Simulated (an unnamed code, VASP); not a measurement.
## Two plane-wave programs on PbS

Contents of INCAR:

```
SYSTEM = PbS
ALGO = Normal
EDIFF = 1E-7
EDIFFG = -0.04
ENCUT = 600
GGA = PE
IBRION = 2
ISIF = 3
ISMEAR = 0
LASPH = .TRUE.
LCHARG = .FALSE.
LREAL = .FALSE.
LWAVE = .FALSE.
NELM = 80
NSW = 90
PREC = Accurate
SIGMA = 0.1
```

The input KPOINTS:

```
k-points
0
G
  4 4 1
  0 0 0
```

File POSCAR:

```
PbS
1.0
    2.5176431700     -3.0766423800      0.0000000000
    2.5176431700      3.0766423800      0.0000000000
    0.0000000000      0.0000000000     15.2009687200
Pb S
6 6
Direct
    0.2078974700      0.7921025300      0.5838657100
    0.7921025300      0.2078974700      0.4161342900
    0.2921958800      0.7078041200      0.2500000000
    0.7921025300      0.2078974700      0.0838657100
    0.2078974700      0.7921025300      0.9161342900
    0.7078041200      0.2921958800      0.7500000000
    0.7921025300      0.2078974700      0.5838657100
    0.2078974700      0.7921025300      0.4161342900
    0.7078041200      0.2921958800      0.2500000000
    0.2078974700      0.7921025300      0.0838657100
    0.7921025300      0.2078974700      0.9161342900
    0.2921958800      0.7078041200      0.7500000000
```

Input for the unnamed code:

```yaml
crystal:
  lattice:
    - [2.51764317, -3.07664238, 0.0]
    - [2.51764317, 3.07664238, 0.0]
    - [0.0, 0.0, 15.20096872]
  atoms:
    - { symbol: Pb, position: [0.20789747, 0.79210253, 0.58386571] }
    - { symbol: Pb, position: [0.79210253, 0.20789747, 0.41613429] }
    - { symbol: Pb, position: [0.29219588, 0.70780412, 0.25] }
    - { symbol: Pb, position: [0.79210253, 0.20789747, 0.08386571] }
    - { symbol: Pb, position: [0.20789747, 0.79210253, 0.91613429] }
    - { symbol: Pb, position: [0.70780412, 0.29219588, 0.75] }
    - { symbol: S, position: [0.79210253, 0.20789747, 0.58386571] }
    - { symbol: S, position: [0.20789747, 0.79210253, 0.41613429] }
    - { symbol: S, position: [0.70780412, 0.29219588, 0.25] }
    - { symbol: S, position: [0.20789747, 0.79210253, 0.08386571] }
    - { symbol: S, position: [0.79210253, 0.20789747, 0.91613429] }
    - { symbol: S, position: [0.29219588, 0.70780412, 0.75] }
basis:
  ecutwfc: 420
kpoints:
  mp_grid: { grid: [4, 4, 1] }
hamiltonian:
  xc: pbe
scf:
  occupations: { method: gaussian, width: 0.1 }
  lower_state_search: "off"
output:
  forces: true
  stress: true
  eigenvalues: true
relax:
  adjacent_minimum: "off"
  f_tol: 0.04
  max_steps: 70
  cell: { stress_tol: 0.4 }
```

Alike in both runs: task relaxation of cell and atoms; functional PBE; k mesh 4 × 4 × 1; occupations gaussian, width 0.1 eV; no spin polarisation.

|  | VASP | unnamed code |
| --- | --- | --- |
| version | VASP 6.6.1 | unnamed code |
| potentials or method | VASP PAW PBE potentials, release 64 (Pb_d, S) | scalar-relativistic, plane waves, PAW |
| plane-wave cutoff (eV) | 600 | 420 |
| valence electrons in the cell | 120 | 120 |

```tsv
	VASP	unnamed code	unnamed code less VASP
gap on the k mesh at the Fermi level, each at its own relaxed structure (eV)	1.22	1.24	+0.020
relaxed volume (Å³/atom)	27.05	27.05	+0.003
relaxed length of the cell vector where the two differ most in proportion (Å)	17.808	17.803	-0.0055
```

Spin-orbit coupling is off throughout. Noted on VASP's run: the volume moved by over 15 %.

Time and hardware:

- unnamed code: 102 s of wall time on 1 thread of an Arm Neoverse V1, started by `dft run input.yaml --threads 1 --pin off --max-ram 2560MiB --backend cpu --events-out ev --progress --plain --runs-dir out`.

Each run was timed once on a shared host, so it is rough. The unnamed code's time covers its whole relaxation, of 11 steps. The unnamed code was a development build.
